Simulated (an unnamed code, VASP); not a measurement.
**Hf3N2 in VASP and in the unnamed code**

```
Hf N
1.0
     1.59667    0.92184    7.70819
    -1.59667    0.92184    7.70819
     0.00000   -1.84368    7.70819
Hf N
3 2
Cartesian
  0.0000 0.0000 18.0135
  0.0000 0.0000 5.1111
  0.0000 0.0000 0.0000
  0.0000 0.0000 14.1321
  0.0000 0.0000 8.9924
```

Alike in both runs: task single point; functional PBEsol; k mesh 12 × 12 × 12; occupations gaussian, width 0.15 eV; no spin polarisation.

|  | VASP | unnamed code |
| --- | --- | --- |
| version | VASP 6.6.1 | unnamed code |
| potentials or method | VASP PAW PBE potentials, release 64 (Hf_pv, N) | scalar-relativistic, plane waves, PAW |
| plane-wave cutoff (eV) | 600 | 420 |
| valence electrons in the cell | 40 | 88 |

|  | VASP | unnamed code | unnamed code less VASP |
| --- | --- | --- | --- |
| gap on the k mesh at the Fermi level (eV) | none | none | - |
| pressure (GPa) | -1.5 | 0.0 | +1.46 |
| traceless stress, the component that is largest in VASP (GPa) | 0.12 | -0.02 | -0.139 |
| rms of the force components (eV/Å) | 0.031 | 0.003 | -0.0285 |

VASP's potentials were made for PBE, not for PBEsol. Atom by atom the forces differ by 0.029 eV/Å (rms over components). A gap of «none» marks a metal or a gap that the smearing closes. VASP's potentials hold 40 valence electrons a cell and the unnamed code's 88, so a difference there can come from the potentials and not from the codes.

Spin-orbit coupling is off throughout.

How long it took:

- unnamed code: 25 s of wall time on 2 threads of an Arm Neoverse V2, started by `dft run input.yaml --threads 2 --pin off --max-ram 5120MiB --backend cpu --events-out ev --progress --plain --runs-dir out`.

Each time is that of a single run on a host shared with other jobs, which can slow it. A run may also have computed things that aren't shown. The unnamed code was a development build. These times show the scale of the cost.
